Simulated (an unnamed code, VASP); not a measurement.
**HgTe in VASP and in the unnamed code**

```
Hg Te
1.0
     0.00000    3.21450    3.21450
     3.21450    0.00000    3.21450
     3.21450    3.21450    0.00000
Hg Te
1 1
Direct
  0.00000 0.00000 0.00000
  0.75000 0.75000 0.75000
```

Alike in both runs: functional revPBE; k mesh 4 × 4 × 4; occupations fermi-dirac, width 0.05 eV; no spin polarisation.

|  | VASP | unnamed code |
| --- | --- | --- |
| version | VASP 6.6.1 | unnamed code |
| potentials or method | VASP PAW PBE potentials, release 64 (Hg, Te) | unnamed-code PAW |
| plane-wave cutoff (eV) | 520 | 420 |
| valence electrons in the cell | 18 | 36 |
| task | single point | band structure |

|  | VASP | unnamed code | unnamed code less VASP |
| --- | --- | --- | --- |
| gap on the k mesh at the Fermi level (eV) | none | none | - |
| pressure (GPa) | 6.3 | 6.3 | -0.07 |

VASP's potentials were made for PBE, not for revPBE. A gap of «none» marks a metal or a gap that the smearing closes. VASP's potentials hold 18 valence electrons a cell and the unnamed code's 36, so a difference there can come from the potentials and not from the codes.

The k mesh is coarse, so the values compare programs but aren't converged. Neither program's run includes spin-orbit coupling.

Run times:

- unnamed code: 8.9 s of wall time on 2 threads of an Arm Neoverse V2, started by `dft run input.yaml --threads 2 --pin off --max-ram 5632MiB --backend cpu --events-out ev --progress --plain --runs-dir out`.

Each run was timed once on a host shared with other jobs, which can slow it. A run may also have computed things that aren't shown. The unnamed code was a development build.
